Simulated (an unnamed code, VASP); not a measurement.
## One calculation of CdSe, two programs

```xyz
4
Lattice="4.3000 0.0000 0.0000 -2.1500 3.7239 0.0000 0.0000 0.0000 7.0200" Properties=species:S:1:pos:R:3 pbc="T T T"
Cd    2.1500    1.2413    3.5100
Cd    0.0000    2.4826    0.0000
Se    2.1500    1.2413    6.2127
Se    0.0000    2.4826    2.7027
```

Alike in both runs: task relaxation of cell and atoms; functional LDA; k mesh 7 × 7 × 4; occupations fermi-dirac, width 0.05 eV; no spin polarisation.

|  | VASP | unnamed code |
| --- | --- | --- |
| version | VASP 6.6.1 | unnamed code |
| potentials or method | VASP PAW LDA potentials, release 64 (Cd, Se) | unnamed-code PAW |
| plane-wave cutoff (eV) | 600 | 420 |
| valence electrons in the cell | 36 | 72 |

|  | VASP | unnamed code | unnamed code less VASP |
| --- | --- | --- | --- |
| relaxed volume (Å³/atom) | 27.32 | 27.11 | -0.207 |
| relaxed length of the cell vector where the two differ most in proportion (Å) | 6.961 | 6.941 | -0.0201 |

LDA's correlation is that of Perdew and Zunger in VASP and of Perdew and Wang (1992) in the unnamed code. VASP's potentials hold 36 valence electrons a cell and the unnamed code's 72, so a difference there can come from the potentials and not from the codes.

Noted on the unnamed code's run: the plane-wave basis is chosen anew once the cell has moved, so the energies of steps on either side of that aren't comparable.

Cost of the runs:

- unnamed code: 55 s of wall time on 2 threads of an Intel Xeon at 2.5 GHz (Skylake/Cascade Lake), started by `dft run input.yaml --threads 2 --pin off --max-ram 5632MiB --backend cpu --events-out ev --progress --plain --runs-dir out`.

Each run was timed once on a shared host, so it is rough. The unnamed code's time covers its whole relaxation, of 5 steps. The unnamed code was a development build.
